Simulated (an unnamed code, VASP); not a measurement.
**ZrTeSe in VASP and in the unnamed code**

```
CELL_PARAMETERS angstrom
3.82743 0.00000 0.00000
-1.91372 3.31466 0.00000
0.00000 0.00000 31.62931
ATOMIC_POSITIONS crystal
Zr 0.33333 0.66667 0.28868
Se 0.66667 0.33333 0.33785
Te 0.66667 0.33333 0.22711
```

Alike in both runs: task single point; functional PBE; k mesh 6 × 6 × 1; occupations fermi-dirac, width 0.02 eV; non-collinear spin, spin-orbit coupling.

|  | VASP | unnamed code |
| --- | --- | --- |
| version | VASP 6.6.1 | unnamed code |
| potentials or method | VASP PAW PBE potentials, release 64 (Zr_sv, Se, Te) | plane waves, PAW |
| plane-wave cutoff (eV) | 520 | 420 |
| valence electrons in the cell | 24 | 44 |

|  | VASP | unnamed code | unnamed code less VASP |
| --- | --- | --- | --- |
| net moment per atom (μB) | 0.00 | 0.00 | 0.000 |

VASP's potentials hold 24 valence electrons a cell and the unnamed code's 44, so a difference there can come from the potentials and not from the codes. The unnamed code's warnings: optics gap not shown off mesh, xc potential rough in thin density.

How long it took:

- unnamed code: 124 s of wall time on 1 NVIDIA H100 GPU, with 2 threads of an AMD EPYC 7R13 (Zen 3).

Each time is that of a single run on a shared host, so it is rough. A run may also have computed things that aren't shown. The unnamed code was a development build. These times show the scale of the cost.
